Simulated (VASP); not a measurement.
A run of VASP 6.6.1 is set up as follows.

Contents of INCAR:

```
PREC = Accurate
ENCUT = 520
EDIFF = 1E-7
ISMEAR = -1
SIGMA = 0.03
LREAL = F
LASPH = T
NELM = 80
ALGO = Normal
ISIF = 2
LWAVE = F
LCHARG = T
GGA = PE
LELF = T
LVHAR = T
NBANDS = 13
```

File KPOINTS:

```
regular mesh
0
Gamma
  12 12 12
```

Contents of POSCAR:

```
Mo
1.0
    2.6559672451      0.0000000000      0.0000000000
    0.0000000000      2.6559672451      0.0000000000
    0.0000000000      0.0000000000      2.6559672451
Mo
1
Direct
    0.0000000000      0.0000000000      0.0000000000
```

Potentials or basis: VASP PAW PBE potentials, release 64 (Mo_sv).

The run is started by

```bash
$ cat potpaw_PBE.64/Mo_sv/POTCAR > POTCAR
$ mpirun -np 1 vasp_std > vasp.out
```

Q: What does it give for the pressure?

A: -9.6 GPa.

Q: Predict the band gap on the k mesh.

A: Zero (band 7 reaches 11.05 eV, above the bottom of band 8 at 9.09 eV).

The PBE single point behind this took 20 s of wall time on one MPI rank of Intel Xeon 8259CL. The host was shared with other jobs, which can slow a run.
